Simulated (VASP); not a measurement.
Wanted: the native input for a VASP 6.6.1 run.

```yaml
Task: single point
Functional: LDA
Potentials_or_basis: VASP PAW LDA potentials, release 64 (Y_sv, C)
Cutoff: 520 eV
k_mesh: 10 × 10 × 10
Occupations: fermi-dirac, width 0.05 eV
Spin: no spin polarisation
Dipole_correction: no
Further_INCAR_settings: ALGO = Normal; EDIFF = 1e-06; NBANDS = 20
```

The structure of Y2C lies in POSCAR:

```
Y2C
1.0
    1.8124150000      1.0463982881      5.9880000000
   -1.8124150000      1.0463982881      5.9880000000
    0.0000000000     -2.0927965763      5.9880000000
Y C
2 1
Direct
    0.2037647000      0.2037647000      0.4137647000
    0.7420700000      0.7420700000      0.7420700000
    0.0541653000      0.0541653000     -0.1558347000
```

This cell differs from its parent crystal: shortest bond scaled by 0.58.

These files were run (other wordings do the same):

INCAR

```
ALGO = Normal
EDIFF = 1E-6
ENCUT = 520
ISIF = 2
ISMEAR = -1
LASPH = T
LCHARG = F
LREAL = F
LWAVE = F
NBANDS = 20
NELM = 60
PREC = Accurate
SIGMA = 0.05
```

KPOINTS

```
k-points
0
Gamma
  10 10 10
```

Potentials or basis: VASP PAW LDA potentials, release 64 (Y_sv, C).

Launch:

```sh
$ cat potpaw_LDA.64/Y_sv/POTCAR potpaw_LDA.64/C/POTCAR > POTCAR
$ mpirun -np 1 vasp_std > vasp.out
```

It gave:

* Pressure: 31.0 GPa
* Largest force: 32.281 eV/Å
* Band gap on the k mesh: zero (bands 13 and 14 overlap by 0.39 eV)

Caveat: the cell differs from its parent crystal (shortest bond scaled by 0.58); atoms lie so close that the PAW spheres overlap strongly, which falsifies energies and pressures; the stress differs along the axes, from -4 to 65 GPa; forces of over 1 eV/Å act on the atoms, so gaps and moduli don't describe the material at rest.

It took 15 min on 1 thread of Intel(R) Xeon(R) Platinum 8488C (Sapphire Rapids), on a shared host, peak memory 0.56 GiB.
